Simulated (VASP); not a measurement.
Crystal: NbC (Niobocarbide).

```
Nb C
1.0
     0.00000    2.18893    2.18893
     2.18893    0.00000    2.18893
     2.18893    2.18893    0.00000
Nb C
1 1
Cartesian
  0.0000 0.0000 0.0000
  2.1889 2.1889 2.1889
```

Base run:

| Item | Value |
| --- | --- |
| Program | VASP 6.6.1 |
| Functional | PBEsol |
| Potentials or basis | VASP PAW PBE potentials, release 64 (Nb_sv, C) |
| Cutoff | 600 eV |
| k mesh | 10 × 10 × 10 |
| Occupations | fermi-dirac, width 0.05 eV |
| Spin | no spin polarisation |

Its results: pressure 16.7 GPa.

**Question.** The run is repeated on the same cell with these changes: functional from PBEsol to PBE. What comes out?

**Answer.** Pressure 24.6 GPa.

PBE binds less tightly than PBEsol, so the same cell stands under more pressure.

Caveats: the PAW data sets were made with another functional, which shifts forces and pressure a little (some runs).

Wall times with 2 atoms in the input: PBEsol single point, 23 s on one MPI rank of Intel Xeon Platinum 8375C (Ice Lake); PBE single point, 25 s on one MPI rank of Intel Xeon 6975P-C. This isn't a like-for-like benchmark. The hosts were shared with other jobs.
